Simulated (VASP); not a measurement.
# Si5Mo2 (P-3m1) in VASP: single point with PBE

Aim: the single point of Si5Mo2 with PBE.

All numbers are computed with VASP 6.6.1; they aren't measurements. Logs are shortened: lines on timing, memory, paths and dates and some standing lists are left out, and cuts for length are marked.

**1. The cell of the first run**

The structure is trigonal, space group P-3m1 (No. 164). Conventional cell: a = 5.004 Å, b = 5.004 Å, c = 4.692 Å, α = 90.00°, β = 90.00°, γ = 120.00°. Si (site symmetry 2/m) has 10 Si at 2.50 to 3.43 Å and 4 Mo at 2.62 to 2.89 Å within 3.5 Å. Si (site symmetry -3m) has 8 Si at 2.35 to 2.50 Å within 3.1 Å. Within 3.1 Å of Si (site symmetry -3m) lie 2 Si at 2.35 Å and 6 Mo at 2.89 Å. Within 3.9 Å of Mo (site symmetry 3m) lie 15 Si at 2.62 to 3.82 Å and 3 Mo at 2.91 Å.

The cell was generated, and may not be a known phase.

**2. Single point, PBE**

Contents of INCAR:

```
PREC = Accurate
ENCUT = 500
EDIFF = 1E-6
ISMEAR = 0
SIGMA = 0.2
LREAL = False
LASPH = True
NELM = 120
ALGO = Normal
ISIF = 2
LWAVE = False
LCHARG = False
GGA = PE
NBANDS = 33
GGA_COMPAT = False
```

Contents of KPOINTS:

```
regular mesh
0
Gamma
  4 4 3
```

Contents of POSCAR:

```
Si5Mo2
1.0
    5.0037229803     -0.0000000033      0.0000000000
   -2.5018614873      4.3333512161      0.0000000000
    0.0000000000      0.0000000000      4.6917921863
Si Mo
5 2
Direct
    0.5000000000      0.0000000000      0.5000000000
    0.0000000000      0.5000000000      0.5000000000
    0.5000000000      0.5000000000      0.5000000000
    0.0000000000      0.0000000000      0.5000000000
    0.0000000000      0.0000000000      0.0000000000
    0.3333333333      0.6666666667      0.9662074815
    0.6666666667      0.3333333333      0.0337925185
```

Potentials or basis: VASP PAW PBE potentials, release 64 (Si, Mo_sv).

Launch:

```sh
$ cat potpaw_PBE.64/Si/POTCAR potpaw_PBE.64/Mo_sv/POTCAR > POTCAR
$ mpirun -np 1 vasp_std > vasp.out
```

OUTCAR:

```text
PREC = Accurate
   ENCUT = 500
   EDIFF = 1E-6
   ISMEAR = 0
   LREAL = False
   LASPH = True
   NELM = 120
   ISIF = 2
   GGA = PE

 ion  position               nearest neighbor table
   1  0.500  0.000  0.500-   4 2.50   4 2.50   2 2.50   2 2.50   3 2.50   3 2.50   7 2.62   6 2.62
                             6 2.89   7 2.89
   2  0.000  0.500  0.500-   3 2.50   3 2.50   1 2.50   1 2.50   4 2.50   4 2.50   7 2.62   6 2.62
                             6 2.89   7 2.89
   3  0.500  0.500  0.500-   2 2.50   2 2.50   4 2.50   4 2.50   1 2.50   1 2.50   7 2.62   6 2.62
                             6 2.89   7 2.89
   4  0.000  0.000  0.500-   5 2.35   5 2.35   1 2.50   1 2.50   3 2.50   3 2.50   2 2.50   2 2.50

   5  0.000  0.000  0.000-   4 2.35   4 2.35   7 2.89   6 2.89   7 2.89   6 2.89   7 2.89   6 2.89

   6  0.333  0.667  0.966-   2 2.62   1 2.62   3 2.62   2 2.89   1 2.89   3 2.89   5 2.89   5 2.89
                             5 2.89   7 2.91   7 2.91   7 2.91
   7  0.667  0.333  0.034-   2 2.62   1 2.62   3 2.62   2 2.89   1 2.89   3 2.89   5 2.89   5 2.89
                             5 2.89   6 2.91   6 2.91   6 2.91

  LATTYP: Found a hexagonal cell.
 ALAT       =     5.0037229803
 C/A-ratio  =     0.9376602591

  Lattice vectors:

 A1 = (   5.0037229803,  -0.0000000033,   0.0000000000)
 A2 = (  -2.5018614873,   4.3333512161,   0.0000000000)
 A3 = (   0.0000000000,   0.0000000000,   4.6917921863)

Analysis of symmetry for initial positions (statically):
=====================================================================
 Subroutine PRICEL returns:
 Original cell was already a primitive cell.

 Routine SETGRP: Setting up the symmetry group for a
 hexagonal supercell.

 Subroutine GETGRP returns: Found 12 space group operations
 (whereof 12 operations were pure point group operations)
 out of a pool of 24 trial point group operations.

The static configuration has the point symmetry D_3d.

Analysis of symmetry for dynamics (positions and initial velocities):
=====================================================================
 Subroutine PRICEL returns:
 Original cell was already a primitive cell.

 Routine SETGRP: Setting up the symmetry group for a
 hexagonal supercell.

 Subroutine GETGRP returns: Found 12 space group operations
 (whereof 12 operations were pure point group operations)
 out of a pool of 24 trial point group operations.

The dynamic configuration has the point symmetry D_3d.

 Subroutine INISYM returns: Found 12 space group operations
 (whereof 12 operations are pure point group operations),
 and found     1 'primitive' translations

[... 94 lines left out ...]
   ISIF   =      2    stress and relaxation
   ISYM   =      2    0-nonsym 1-usesym 2-fastsym
   POTIM  = 0.5000    time-step for ionic-motion
   TEBEG  =    0.0;   TEEND  =   0.0 temperature during run
   PSTRESS=    0.0 pullay stress
   NELECT =      48.0000    total number of electrons
   NUPDOWN=      -1.0000    fix difference up-down
   EMIN   =  10.00;   EMAX   =-10.00  energy-range for DOS
   EFERMI =   0.00;   METHOD = LEGACY
   ISMEAR =     0;   SIGMA  =   0.20  broadening in eV -4-tet -1-fermi 0-gaus
   EFERMI_NEDOS =   21; number of points for ismear=-14 and -15
   IALGO  =     38    algorithm
   IMIX   =      4    mixing-type and parameters
     AMIX     =   0.40;   BMIX     =  1.00
     AMIX_MAG =   1.60;   BMIX_MAG =  1.00
  volume/ion in A,a.u.               =      14.53        98.07
  Fermi-wavevector in a.u.,A,eV,Ry     =   1.274491  2.408438 22.100298  1.624326
  Thomas-Fermi vector in A             =   2.407256
   LORBIT       =      0    0 simple, 1 ext, 2 COOP (PROOUT), +10 PAW based schemes
   GGA     = PE    functional components
   LHFCALC =     F    Hartree Fock is set to
   AEXX    =    0.0000 exact exchange contribution
   IVDW    =     0    specifies the selected vdW correction
   LEPSILON=     F    determine dielectric tensor
   LRPA    =     F    only Hartree local field effects (RPA)
 non-spin polarized calculation
 Gauss-broadening in eV      SIGMA  =   0.20
  energy-cutoff  :      500.00
  volume of cell :      101.73
 maximum number of plane-waves:      2610
   NGX = 19   NGY = 19   NGZ = 17

 number of electron      47.9999997 magnetization

 Free energy of the ion-electron system (eV)
  ---------------------------------------------------
  ext. energy  EPLUGINS =         0.00000000
  ---------------------------------------------------
  free energy    TOTEN  =       -46.92864896 eV

  energy without entropy =      -46.83652683  energy(sigma->0) =      -46.88258789

 E-fermi :  10.8713     XC(G=0): -11.8924

 val. band max:       10.8454395179   @ k =   0.2500   0.0000   0.3333
 cond. band min:      10.8754220961   @ k =   0.0000   0.2500   0.3333
 fundamental gap:      0.0299825782
 Fermi energy:        10.8712845378

 k-point     1 :       0.0000    0.0000    0.0000
  band No.  band energies     occupation
      1     -50.1527      2.00000
      2     -50.0718      2.00000
      3     -24.3810      2.00000
      4     -24.3810      2.00000
      5     -24.2731      2.00000
      6     -24.1888      2.00000
[... 313 lines left out ...]
     32      15.3236      0.00000
     33      15.4883      0.00000

------------------------ aborting loop because EDIFF is reached ----------------------------------------

  FORCE on cell =-STRESS in cart. coord.  units (eV):
  Direction    XX          YY          ZZ          XY          YZ          ZX
  --------------------------------------------------------------------------------------
  -------------------------------------------------------------------------------------
  Total        0.4022459      0.4022459      0.0777626     -0.0000000     -0.0000000      0.0000000
  in kB        6.3349960      6.3349960      1.2246881     -0.0000000     -0.0000000      0.0000000
  external PRESSURE =       4.6315600 kB  Pullay stress =       0.0000000 kB

 VOLUME and BASIS-vectors are now :
 -----------------------------------------------------------------------------
  energy-cutoff  :      500.00
  volume of cell :      101.73
      direct lattice vectors                 reciprocal lattice vectors
     5.003722980 -0.000000003  0.000000000     0.199851192  0.115384139  0.000000000
    -2.501861487  4.333351216  0.000000000     0.000000000  0.230768279  0.000000000
     0.000000000  0.000000000  4.691792186     0.000000000  0.000000000  0.213138170

 POSITION                                       TOTAL-FORCE (eV/Angst)
 -----------------------------------------------------------------------------------
      2.50186     -0.00000      2.34590         0.000000     -0.000000     -0.000000
     -1.25093      2.16668      2.34590         0.000000     -0.000000     -0.000000
      1.25093      2.16668      2.34590         0.000000     -0.000000     -0.000000
      0.00000      0.00000      2.34590         0.000000     -0.000000     -0.000000
      0.00000      0.00000      0.00000         0.000000     -0.000000     -0.000000
      0.00000      2.88890      4.53324        -0.000000     -0.000000      0.034032
      2.50186      1.44445      0.15855        -0.000000      0.000000     -0.034032
 -----------------------------------------------------------------------------------
    total drift:                                0.000000     -0.000000     -0.000000

  FREE ENERGIE OF THE ION-ELECTRON SYSTEM (eV)
  ---------------------------------------------------
  free  energy   TOTEN  =       -46.9286489592 eV

  energy  without entropy=      -46.8365268269  energy(sigma->0) =      -46.88258789
```

stdout:

```text
POSCAR found type information on POSCAR SiMo
 POSCAR found :  2 types and       7 ions
 scaLAPACK will be used
 LDA part: xc-table for (Slater+PW92), standard interpolation
 POSCAR, INCAR and KPOINTS ok, starting setup
 FFT: planning ... GRIDC
 FFT: planning ... GRID_SOFT
 FFT: planning ... GRID
 WAVECAR not read
 entering main loop
```

It took 27 s on 1 thread of Intel Xeon 8481C, shared host; peak memory 0.2 GiB.

What came out:

```
Free energy            : -46.9286 eV
Pressure               : 0.5 GPa
Largest force          : 0.034 eV/Å
Band gap on the k mesh : zero (bands 24 and 25 overlap by 0.40 eV)
```

Forces on the atoms (eV/Å):
```
Si   0.000  0.000  0.000
Si   0.000  0.000  0.000
Si   0.000  0.000  0.000
Si   0.000  0.000  0.000
Si   0.000  0.000  0.000
Mo   0.000  0.000  0.034
Mo   0.000  0.000 -0.034
```

Stress tensor (GPa, compression positive):
```
0.63 0.00 0.00
0.00 0.63 0.00
0.00 0.00 0.12
```

Caveat: the k points lie up to 0.45 Å⁻¹ apart.

The gap in the log of VASP goes by the Fermi energy; the results here count the filled bands.